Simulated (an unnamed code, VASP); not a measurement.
## GaSb: VASP beside the unnamed code

```
Ga Sb
1.0
     0.00000    3.06860    3.06860
     3.06860    0.00000    3.06860
     3.06860    3.06860    0.00000
Ga Sb
1 1
Direct
  0.00000 0.00000 0.00000
  0.25000 0.25000 0.25000
```

Alike in both runs: task relaxation of cell and atoms; functional LDA; k mesh 10 × 10 × 10; occupations gaussian, width 0.1 eV; no spin polarisation.

|  | VASP | unnamed code |
| --- | --- | --- |
| version | VASP 6.6.1 | unnamed code |
| potentials or method | VASP PAW LDA potentials, release 64 (Ga_d, Sb), cutoff 600 eV | scalar-relativistic, plane waves, PAW |
| valence electrons in the cell | 18 | 28 |

The unnamed code gave:

| Property | Result |
| --- | --- |
| gap on the k mesh at the Fermi level, each at its own relaxed structure (eV) | 0.07 |
| relaxed volume (Å³/atom) | 27.67 |
| relaxed cell length with the largest relative difference (Å) | 4.277 |

**Question.** Which values does VASP return?

**Answer.** gap on the k mesh at the Fermi level, each at its own relaxed structure (eV): 0.09; relaxed volume (Å³/atom): 27.76; relaxed cell length with the largest relative difference (Å): 4.282.

LDA's correlation is that of Perdew and Zunger in VASP and of Perdew and Wang (1992) in the unnamed code. VASP's potentials hold 18 valence electrons a cell and the unnamed code's 28, so a difference there can come from the potentials and not from the codes.

Spin-orbit coupling is off throughout.

Time and hardware:

|  | VASP | unnamed code |
| --- | --- | --- |
| wall time | not given | 6.3 s |
| run on | 1 core | 4 threads |
| processor | Intel Xeon Platinum 8175M (Skylake/Cascade Lake) | Intel Xeon 6975P-C (Granite Rapids) |
| launch command | `mpirun -np 1 vasp_std > vasp.out` | `dft run input.yaml --threads 4 --pin off --max-ram 10240MiB --backend cpu --events-out ev --progress --plain --runs-dir out` |

Each run was timed once on a shared host, so it is rough. The unnamed code's time covers its whole relaxation, of 5 steps. The unnamed code was a development build.
